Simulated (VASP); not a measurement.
TiS2:

```
Ti S
1.0
     3.44570    0.00000    0.00000
    -1.72285    2.98407    0.00000
     0.00000    0.00000    5.79927
Ti S
1 2
Cartesian
  0.0000 0.0000 0.0000
  0.0000 1.9894 1.3935
  1.7229 0.9947 4.4057
```

This cell differs from its parent crystal: strain +1.0%.

Base run:

```yaml
Program: VASP 6.6.1
Functional: r2SCAN
Potentials_or_basis: VASP PAW PBE potentials, release 64 (Ti_sv, S)
Cutoff: 550 eV
k_mesh: 12 × 12 × 4
Occupations: fermi-dirac, width 0.02 eV
Spin: no spin polarisation
```

Its results: band gap on the k mesh 0.29 eV (least direct gap 0.68 eV); pressure -0.4 GPa; largest force 0.026 eV/Å.

Task: The run is repeated on the same cell with these changes: functional from r2SCAN to PBE; cutoff from 550 eV to 500 eV. What comes out?

Result: Band gap on the k mesh 0.04 eV (least direct gap 0.44 eV); pressure 0.2 GPa; largest force 0.091 eV/Å.

Caveats: the PAW data sets were made with another functional, which shifts forces and pressure a little (at least some runs); this functional lacks dispersion, which binds layers or chains, so the pressure and a relaxed spacing across them are unreliable (at least some runs).

A k mesh can miss the band edges.

Wall time of the runs with 3 atoms in the input: PBE single point, 70 s; r2SCAN single point, 4.7 min. They ran on one MPI rank of Intel Xeon Platinum 8259CL (Skylake/Cascade Lake). Launch command: `mpirun -np 1 vasp_std > vasp.out`. Each time covers all that its run computed. The hosts were shared with other jobs.
